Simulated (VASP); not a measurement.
Wanted: the native input for a VASP 6.6.1 run.

```
Task                   : single point
Functional             : PBE
Potentials or basis    : VASP PAW PBE potentials, release 64 (Sc_sv, N, Al)
Cutoff                 : 600 eV
k mesh                 : 4 × 4 × 2
Occupations            : gaussian, width 0.01 eV
Spin                   : no spin polarisation
Dipole correction      : no
Further INCAR settings : ALGO = Normal; EDIFF = 1e-06; NBANDS = 20
```

The structure of ScAlN2 lies in POSCAR:

```
ScAlN2
1.0
    3.0446085499      0.0000000000      0.0000000000
    0.0000000000      3.0446085499      0.0000000000
    0.0000000000      0.0000000000      4.3189807773
Sc N Al
1 2 1
Direct
    0.0000000000      0.0000000000      0.0000000000
    0.0000000000      0.0000000000      0.5000000000
    0.5000000000      0.5000000000      0.0000000000
    0.5000000000      0.5000000000      0.5000000000
```

These files were run (other wordings do the same):

INCAR

```
PREC = Accurate ; ENCUT = 600
EDIFF = 1E-6 ; ISMEAR = 0
SIGMA = 0.01 ; LREAL = F
LASPH = T ; NELM = 120
ALGO = Normal ; ISIF = 2
LWAVE = F ; LCHARG = F
GGA = PE ; NBANDS = 20
GGA_COMPAT = F
```

KPOINTS

```
regular mesh
0
Gamma
  4 4 2
```

Potentials or basis: VASP PAW PBE potentials, release 64 (Sc_sv, N, Al).

Run with:

```sh
$ cat potpaw_PBE.64/Sc_sv/POTCAR potpaw_PBE.64/N/POTCAR potpaw_PBE.64/Al/POTCAR > POTCAR
$ mpirun -np 1 vasp_std > vasp.out
```

Results of the run:

The pressure is 5.3 GPa and the band gap on the k mesh is 0.59 eV.

Caveat: the k points lie up to 0.73 Å⁻¹ apart; semilocal functionals underestimate gaps, and a narrow one can read as zero.

It took 12 s on 1 thread of AMD EPYC 7R43 64-Core Processor (Zen 3), with other jobs on the host, peak memory 0.12 GiB.
